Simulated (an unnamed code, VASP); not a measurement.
TaCl3F: VASP beside the unnamed code

```
CELL_PARAMETERS angstrom
6.48163 -3.25702 -0.12644
6.48163 3.25702 -0.12644
-6.03281 0.00000 6.79162
ATOMIC_POSITIONS crystal
Ta 0.76713 0.23287 0.00000
Ta 0.23287 0.76713 0.00000
Cl 0.49255 0.98977 0.25859
Cl 0.98977 0.49255 0.25859
Cl 0.50745 0.01023 0.74141
Cl 0.01023 0.50745 0.74141
Cl 0.01943 0.01943 0.81193
Cl 0.98057 0.98057 0.18807
F 0.51289 0.51289 0.87700
F 0.48711 0.48711 0.12300
```

Alike in both runs: functional PBE; k mesh 3 × 3 × 2; occupations gaussian, width 0.15 eV; no spin polarisation.

The unnamed code relaxed the structure, and its values are those at the end. VASP's run is a single point on that final structure, the one shown.

```csv
,VASP,unnamed code
version,VASP 6.6.1,unnamed code
potentials or method,"VASP PAW PBE potentials, release 64 (Ta_pv, Cl, F)","scalar-relativistic, plane waves, PAW"
plane-wave cutoff (eV),520,420
valence electrons in the cell,78,82
```

|  | VASP | unnamed code | unnamed code less VASP |
| --- | --- | --- | --- |
| gap on the k mesh at the Fermi level (eV) | 0.89 | 0.89 | +0.007 |
| least direct gap on the mesh (eV) | 0.91 | 0.92 | +0.007 |
| pressure (GPa) | 0.0 | 0.0 | +0.02 |
| rms of the force components (eV/Å) | 0.020 | 0.017 | -0.0030 |

VASP's potentials hold 78 valence electrons a cell and the unnamed code's 82, so a difference there can come from the potentials and not from the codes.

The k mesh is coarse, so the values compare programs but aren't converged. Neither program's run includes spin-orbit coupling.

Run times:

- unnamed code: 71 s of wall time on 1 thread of an Arm Neoverse V1, started by `dft run input.yaml --threads 1 --pin off --max-ram 2560MiB --backend cpu --events-out ev --progress --plain --runs-dir out`.

Each time is that of a single run on a shared host, so it is rough. The unnamed code's time covers its whole relaxation, of 9 steps. The unnamed code was a development build. These times show the scale of the cost.
